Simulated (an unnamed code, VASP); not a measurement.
# Te2Mo: VASP beside the unnamed code

The input INCAR:

```
SYSTEM = Te2Mo
ALGO     = Normal         ! electronic algorithm
EDIFF    = 1E-6           ! SCF threshold, eV
ENCUT    = 520            ! plane-wave cutoff, eV
GGA      = CA             ! functional
ISIF     = 2              ! what is computed and relaxed
ISMEAR   = 0              ! smearing method
LASPH    = .True.         ! aspherical terms in the spheres
LCHARG   = .False.        ! write CHGCAR
LREAL    = .False.        ! projectors in reciprocal space
LWAVE    = .False.        ! write WAVECAR
NBANDS   = 20             ! bands
NELM     = 80             ! most SCF steps
PREC     = Accurate       ! precision mode
SIGMA    = 0.05           ! smearing width, eV
```

File KPOINTS:

```
k-points
0
Gamma
  12 12 2
  0 0 0
```

Contents of POSCAR:

```
Te2Mo
1.0
    3.4665480215      0.0000000000      0.0000000000
   -1.7332740108      3.0021186501      0.0000000000
    0.0000000000      0.0000000000     17.5198113284
Te Mo
2 1
Direct
    0.3333333333      0.6666666667      0.8975342416
    0.3333333333      0.6666666667      0.1024657584
    0.0000000000      0.0000000000      0.0039954768
```

Input for the unnamed code:

```yaml
crystal:
  lattice:
    - [3.4665480215, 0.0, 0.0]
    - [-1.7332740108, 3.0021186501, 0.0]
    - [0.0, 0.0, 17.5198113284]
  atoms:
    - { symbol: Te, position: [0.3333333333, 0.6666666667, 0.8975342416] }
    - { symbol: Te, position: [0.3333333333, 0.6666666667, 0.1024657584] }
    - { symbol: Mo, position: [0.0, 0.0, 0.0039954768] }
basis:
  ecutwfc: 420
kpoints:
  mp_grid: { grid: [12, 12, 2] }
hamiltonian:
  xc: lda
scf:
  occupations: { method: gaussian, width: 0.05 }
output:
  forces: true
  stress: true
  eigenvalues: true
```

Alike in both runs: task single point; functional LDA; k mesh 12 × 12 × 2; occupations gaussian, width 0.05 eV; no spin polarisation.

|  | VASP | unnamed code |
| --- | --- | --- |
| version | VASP 6.6.1 | unnamed code |
| potentials or method | VASP PAW LDA potentials, release 64 (Te, Mo_sv) | scalar-relativistic, plane waves, PAW |
| plane-wave cutoff (eV) | 520 | 420 |
| valence electrons in the cell | 26 | 46 |

The unnamed code gave:

* gap on the k mesh at the Fermi level (eV): 1.25
* least direct gap on the mesh (eV): 1.25
* rms of the force components (eV/Å): 0.660

**Question.** Which values does VASP return?

**Answer.** gap on the k mesh at the Fermi level (eV): 1.25; least direct gap on the mesh (eV): 1.25; rms of the force components (eV/Å): 0.669.

LDA's correlation is that of Perdew and Zunger in VASP and of Perdew and Wang (1992) in the unnamed code. Atom by atom the forces differ by 0.028 eV/Å (rms over components). VASP's potentials hold 26 valence electrons a cell and the unnamed code's 46, so a difference there can come from the potentials and not from the codes.

Spin-orbit coupling is off throughout.

How long it took:

|  | VASP | unnamed code |
| --- | --- | --- |
| wall time | not given | 38 s |
| run on | 1 core | 1 thread |
| processor | Intel Xeon Platinum 8488C (Sapphire Rapids) | AMD EPYC (Zen 3) |
| launch command | `mpirun -np 1 vasp_std > vasp.out` | `dft run input.yaml --threads 1 --pin off --max-ram 2560MiB --backend cpu --events-out ev --progress --plain --runs-dir out` |

Each run was timed once on a shared host, so it is rough. A run may also have computed things that aren't shown. The unnamed code was a development build. These times show the scale of the cost.
